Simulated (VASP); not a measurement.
# BiIr (rocksalt type) (Fm-3m) in VASP: a series of runs

The runs below take BiIr (rocksalt type) through single point, with PBE.

All numbers are computed with VASP 6.6.1; they aren't measurements. Logs are shortened: lines on timing, memory, paths and dates and some standing lists are left out, and cuts for length are marked.

## 1. The cell of the first run

The structure is cubic, space group Fm-3m (No. 225). The conventional cell has a = 5.625 Å, b = 5.625 Å, c = 5.625 Å, α = 90.00°, β = 90.00°, γ = 90.00°. Within 3.7 Å of Ir (site symmetry m-3m) lie 6 Bi at 2.81 Å. Within 3.7 Å of Bi (site symmetry m-3m) lie 6 Ir at 2.81 Å.

## 2. Single point, PBE

The input, INCAR:

```
ALGO = Normal
EDIFF = 1E-6
ENCUT = 500
GGA = PE
GGA_COMPAT = F
ISIF = 2
ISMEAR = -1
LASPH = T
LCHARG = F
LREAL = F
LWAVE = F
NBANDS = 19
NELM = 120
PREC = Accurate
SIGMA = 0.08
```

The input, KPOINTS:

```
k-points
0
Gamma
  6 6 6
```

The input, POSCAR:

```
BiIr
1.0
    0.0000000000      2.8125374703      2.8125374703
    2.8125374703      0.0000000000      2.8125374703
    2.8125374703      2.8125374703      0.0000000000
Ir Bi
1 1
Direct
    0.0000000000      0.0000000000      0.0000000000
    0.5000000000      0.5000000000      0.5000000000
```

Potentials or basis: VASP PAW PBE potentials, release 64 (Ir, Bi_d).

Started as:

```bash
$ cat potpaw_PBE.64/Ir/POTCAR potpaw_PBE.64/Bi_d/POTCAR > POTCAR
$ mpirun -np 1 vasp_std > vasp.out
```

OUTCAR:

```text
EDIFF = 1E-6
   ENCUT = 500
   GGA = PE
   ISIF = 2
   ISMEAR = -1
   LASPH = T
   LREAL = F
   NELM = 120
   PREC = Accurate

 ion  position               nearest neighbor table
   1  0.000  0.000  0.000-   2 2.81   2 2.81   2 2.81   2 2.81   2 2.81   2 2.81
   2  0.500  0.500  0.500-   1 2.81   1 2.81   1 2.81   1 2.81   1 2.81   1 2.81

  LATTYP: Found a face centered cubic cell.
 ALAT       =     5.6250749406

  Lattice vectors:

 A1 = (   0.0000000000,   2.8125374703,   2.8125374703)
 A2 = (   2.8125374703,   0.0000000000,   2.8125374703)
 A3 = (   2.8125374703,   2.8125374703,   0.0000000000)

Analysis of symmetry for initial positions (statically):
=====================================================================
 Subroutine PRICEL returns:
 Original cell was already a primitive cell.

 Routine SETGRP: Setting up the symmetry group for a
 face centered cubic supercell.

 Subroutine GETGRP returns: Found 48 space group operations
 (whereof 48 operations were pure point group operations)
 out of a pool of 48 trial point group operations.

The static configuration has the point symmetry O_h .

Analysis of symmetry for dynamics (positions and initial velocities):
=====================================================================
 Subroutine PRICEL returns:
 Original cell was already a primitive cell.

 Routine SETGRP: Setting up the symmetry group for a
 face centered cubic supercell.

 Subroutine GETGRP returns: Found 48 space group operations
 (whereof 48 operations were pure point group operations)
 out of a pool of 48 trial point group operations.

The dynamic configuration has the point symmetry O_h .

 Subroutine INISYM returns: Found 48 space group operations
 (whereof 48 operations are pure point group operations),
 and found     1 'primitive' translations

----------------------------------------------------------------------------------------

                                     Primitive cell

  volume of cell :      44.4964

  direct lattice vectors                    reciprocal lattice vectors
     0.000000000  2.812537470  2.812537470    -0.177775409  0.177775409  0.177775409
     2.812537470  0.000000000  2.812537470     0.177775409 -0.177775409  0.177775409
     2.812537470  2.812537470  0.000000000     0.177775409  0.177775409 -0.177775409

  length of vectors
     3.977528635  3.977528635  3.977528635     0.307916041  0.307916041  0.307916041

  position of ions in fractional coordinates (direct lattice)
     0.000000000  0.000000000  0.000000000
     0.500000000  0.500000000  0.500000000

  ion indices of the primitive-cell ions
   primitive index   ion index
                 1           1
                 2           2

----------------------------------------------------------------------------------------

 KPOINTS: k-points

Automatic generation of k-mesh.
 Grid dimensions read from file:
 generate k-points for:    6    6    6

 Generating k-lattice:

  Cartesian coordinates                     Fractional coordinates (reciprocal lattice)
    -0.029629235  0.029629235  0.029629235     0.166666667  0.000000000  0.000000000
     0.029629235 -0.029629235  0.029629235     0.000000000  0.166666667  0.000000000
     0.029629235  0.029629235 -0.029629235     0.000000000  0.000000000  0.166666667

  Length of vectors
     0.051319340  0.051319340  0.051319340

  Shift w.r.t. Gamma in fractional coordinates (k-lattice)
     0.000000000  0.000000000  0.000000000

 Subroutine IBZKPT returns following result:
 ===========================================

 Found     16 irreducible k-points:

 Following reciprocal coordinates:
            Coordinates               Weight
  0.000000  0.000000  0.000000      1.000000
  0.166667  0.000000  0.000000      8.000000
  0.333333  0.000000  0.000000      8.000000
  0.500000  0.000000  0.000000      4.000000
  0.166667  0.166667  0.000000      6.000000
  0.333333  0.166667  0.000000     24.000000
[... 8 lines left out ...]
 -0.333333  0.333333  0.166667     24.000000
 -0.333333  0.500000  0.166667     12.000000
   k-points           NKPTS =     16   k-points in BZ     NKDIM =     16   number of bands    NBANDS=     19
   number of dos      NEDOS =    301   number of ions     NIONS =      2
   total plane-waves  NPLWV =  27000
   dimension x,y,z NGX =    30 NGY =   30 NGZ =   30
   dimension x,y,z NGXF=    60 NGYF=   60 NGZF=   60
   ions per type =               1   1
   NGX,Y,Z   is equivalent  to a cutoff of  12.54, 12.54, 12.54 a.u.
   NGXF,Y,Z  is equivalent  to a cutoff of  25.08, 25.08, 25.08 a.u.
 SYSTEM =  unknown system
   PREC   = accura    normal or accurate (medium, high low for compatibility)
   ISTART =      0    job   : 0-new  1-cont  2-samecut
   ICHARG =      2    charge: 1-file 2-atom 10-const
   ISPIN  =      1    spin polarized calculation?
   LNONCOLLINEAR =      F non collinear calculations
   LSORBIT =      F    spin-orbit coupling
   LASPH  =      T    aspherical Exc in radial PAW
   ENCUT  =  500.0 eV  36.75 Ry    6.06 a.u.   7.25  7.25  7.25*2*pi/ulx,y,z
   NELM   =    120;   NELMIN=  2; NELMDL= -5     # of ELM steps
   EDIFF  = 0.1E-05   stopping-criterion for ELM
   LREAL  =      F    real-space projection
   EDIFFG = 0.1E-04   stopping-criterion for IOM
   NSW    =      0    number of steps for IOM
   IBRION =     -1    ionic relax: 0-MD 1-quasi-New 2-CG
   NFREE  =      0    steps in history (QN), initial steepest desc. (CG)
   ISIF   =      2    stress and relaxation
   ISYM   =      2    0-nonsym 1-usesym 2-fastsym
   POTIM  = 0.5000    time-step for ionic-motion
   TEBEG  =    0.0;   TEEND  =   0.0 temperature during run
   PSTRESS=    0.0 pullay stress
   NELECT =      24.0000    total number of electrons
   NUPDOWN=      -1.0000    fix difference up-down
   EMIN   =  10.00;   EMAX   =-10.00  energy-range for DOS
   EFERMI =   0.00;   METHOD = LEGACY
   ISMEAR =    -1;   SIGMA  =   0.08  broadening in eV -4-tet -1-fermi 0-gaus
   EFERMI_NEDOS =   21; number of points for ismear=-14 and -15
   IALGO  =     38    algorithm
   IMIX   =      4    mixing-type and parameters
     AMIX     =   0.40;   BMIX     =  1.00
     AMIX_MAG =   1.60;   BMIX_MAG =  1.00
  volume/ion in A,a.u.               =      22.25       150.14
  Fermi-wavevector in a.u.,A,eV,Ry     =   1.332612  2.518271 24.161957  1.775854
  Thomas-Fermi vector in A             =   2.461533
   LORBIT       =      0    0 simple, 1 ext, 2 COOP (PROOUT), +10 PAW based schemes
   GGA     = PE    functional components
   LHFCALC =     F    Hartree Fock is set to
   AEXX    =    0.0000 exact exchange contribution
   IVDW    =     0    specifies the selected vdW correction
   LEPSILON=     F    determine dielectric tensor
   LRPA    =     F    only Hartree local field effects (RPA)
 non-spin polarized calculation
  energy-cutoff  :      500.00
  volume of cell :       44.50
 maximum number of plane-waves:      1158
 NGX is ok and might be reduce to    30

 number of electron      24.0000003 magnetization

 Free energy of the ion-electron system (eV)
  ---------------------------------------------------
  ext. energy  EPLUGINS =         0.00000000
  ---------------------------------------------------
  free energy    TOTEN  =       -11.73728097 eV

  energy without entropy =      -11.71033641  energy(sigma->0) =      -11.72380869

 E-fermi :   7.9787     XC(G=0): -11.5409

 val. band max:        7.9135046686   @ k =  -0.1667   0.1667   0.0000
 cond. band min:       8.0540801353   @ k =  -0.3333   0.3333   0.0000
 fundamental gap:      0.1405754667
 Fermi energy:         7.9787255956

 k-point     1 :       0.0000    0.0000    0.0000
  band No.  band energies     occupation
      1     -14.6192      2.00000
      2     -14.6192      2.00000
      3     -14.5630      2.00000
      4     -14.5630      2.00000
      5     -14.5630      2.00000
      6      -4.7763      2.00000
[... 11 lines left out ...]
     18      18.7313      0.00000
     19      18.7313      0.00000

 k-point     2 :       0.1667    0.0000    0.0000
  band No.  band energies     occupation
      1     -14.6109      2.00000
      2     -14.6109      2.00000
      3     -14.5594      2.00000
      4     -14.5542      2.00000
      5     -14.5542      2.00000
      6      -4.4039      2.00000
[... 11 lines left out ...]
     18      17.6006      0.00000
     19      17.6006      0.00000

 k-point     3 :       0.3333    0.0000    0.0000
  band No.  band energies     occupation
      1     -14.5968      2.00000
      2     -14.5968      2.00000
      3     -14.5524      2.00000
      4     -14.5338      2.00000
      5     -14.5338      2.00000
      6      -3.4212      2.00000
[... 11 lines left out ...]
     18      17.2606      0.00000
     19      18.9710      0.00000

 k-point     4 :       0.5000    0.0000    0.0000
  band No.  band energies     occupation
      1     -14.5908      2.00000
      2     -14.5908      2.00000
      3     -14.5489      2.00000
      4     -14.5225      2.00000
      5     -14.5225      2.00000
      6      -2.6625      2.00000
[... 11 lines left out ...]
     18      17.3658      0.00000
     19      22.3207      0.00000

 k-point     5 :       0.1667    0.1667    0.0000
  band No.  band energies     occupation
      1     -14.6127      2.00000
      2     -14.6075      2.00000
      3     -14.5687      2.00000
      4     -14.5470      2.00000
      5     -14.5470      2.00000
      6      -4.2991      2.00000
[... 11 lines left out ...]
     18      18.3682      0.00000
     19      18.3682      0.00000
[... 158 lines left out ...]
      2     -14.5932      2.00000
      3     -14.5859      2.00000
      4     -14.5033      2.00000
      5     -14.5033      2.00000
      6      -2.8541      2.00000
[... 11 lines left out ...]
     18      21.5657      0.00000
     19      21.5905      0.00000

 k-point    14 :       0.5000    0.3333    0.1667
  band No.  band energies     occupation
      1     -14.6107      2.00000
      2     -14.5894      2.00000
      3     -14.5605      2.00000
      4     -14.5258      2.00000
      5     -14.5180      2.00000
      6      -2.9697      2.00000
[... 11 lines left out ...]
     18      20.5677      0.00000
     19      20.7117      0.00000

 k-point    15 :      -0.3333    0.3333    0.1667
  band No.  band energies     occupation
      1     -14.6149      2.00000
      2     -14.5839      2.00000
      3     -14.5430      2.00000
      4     -14.5385      2.00000
      5     -14.5105      2.00000
      6      -2.6092      2.00000
[... 11 lines left out ...]
     18      18.8349      0.00000
     19      20.7527      0.00000

 k-point    16 :      -0.3333    0.5000    0.1667
  band No.  band energies     occupation
      1     -14.6255      2.00000
      2     -14.5857      2.00000
      3     -14.5643      2.00000
      4     -14.5230      2.00000
      5     -14.5033      2.00000
      6      -2.6610      2.00000
[... 11 lines left out ...]
     18      19.2760      0.00000
     19      21.8047      0.00000

------------------------ aborting loop because EDIFF is reached ----------------------------------------

  FORCE on cell =-STRESS in cart. coord.  units (eV):
  Direction    XX          YY          ZZ          XY          YZ          ZX
  --------------------------------------------------------------------------------------
  -------------------------------------------------------------------------------------
  Total        0.0746634      0.0746634      0.0746634     -0.0000000     -0.0000000      0.0000000
  in kB        2.6883980      2.6883980      2.6883980     -0.0000000     -0.0000000      0.0000000
  external PRESSURE =       2.6883980 kB  Pullay stress =       0.0000000 kB

 VOLUME and BASIS-vectors are now :
 -----------------------------------------------------------------------------
  energy-cutoff  :      500.00
  volume of cell :       44.50
      direct lattice vectors                 reciprocal lattice vectors
     0.000000000  2.812537470  2.812537470    -0.177775409  0.177775409  0.177775409
     2.812537470  0.000000000  2.812537470     0.177775409 -0.177775409  0.177775409
     2.812537470  2.812537470  0.000000000     0.177775409  0.177775409 -0.177775409

 POSITION                                       TOTAL-FORCE (eV/Angst)
 -----------------------------------------------------------------------------------
      0.00000      0.00000      0.00000        -0.000000     -0.000000     -0.000000
      2.81254      2.81254      2.81254         0.000000      0.000000      0.000000
 -----------------------------------------------------------------------------------
    total drift:                                0.000000      0.000000      0.000000

  FREE ENERGIE OF THE ION-ELECTRON SYSTEM (eV)
  ---------------------------------------------------
  free  energy   TOTEN  =       -11.7372809654 eV

  energy  without entropy=      -11.7103364058  energy(sigma->0) =      -11.72380869
```

Run time: 16 s. Hardware: 1 thread of Intel Xeon 8481C, shared host; peak memory 0.17 GiB.

What came out:

| Item | Value |
| --- | --- |
| Free energy | -11.7373 eV |
| Pressure | 0.3 GPa |
| Band gap on the k mesh | zero (bands 12 and 13 overlap by 2.73 eV) |

Caveat: spin-orbit coupling is left out, which moves the levels of the heavy elements.

## 3. Single point, PBE

The input, INCAR:

```
  PREC = Accurate
  ENCUT = 500
  EDIFF = 1E-6
  ISMEAR = -1
  SIGMA = 0.08
  LREAL = F
  LASPH = T
  NELM = 120
  ALGO = Normal
  ISIF = 2
  LWAVE = F
  LCHARG = F
  GGA = PE
  NBANDS = 19
  GGA_COMPAT = F
```

The input, KPOINTS:

```
Automatic mesh
0
Gamma
  9 9 9
```

POSCAR is that of step 2.

Potentials or basis: VASP PAW PBE potentials, release 64 (Ir, Bi_d).

Started as:

```bash
$ cat potpaw_PBE.64/Ir/POTCAR potpaw_PBE.64/Bi_d/POTCAR > POTCAR
$ mpirun -np 1 vasp_std > vasp.out
```

It took 27 s on 1 thread of Intel Xeon 8481C, shared host; peak memory 0.19 GiB.

It converged, with:

| Quantity | Value |
| --- | --- |
| Free energy | -11.7161 eV |
| Pressure | 0.0 GPa |
| Band gap on the k mesh | zero (bands 12 and 13 overlap by 2.30 eV) |

Levels at points of the mesh, in eV from the Fermi level:
```tsv
k point	band 9	band 10	band 11	band 12	band 13	band 14	band 15	band 16
(0.00, 0.00, 0.00)	-1.82	-1.56	-1.56	1.99	1.99	1.99	3.67	7.79
```

Caveat: spin-orbit coupling is left out, which moves the levels of the heavy elements.

The gap in the log of VASP goes by the Fermi energy; the results here count the filled bands.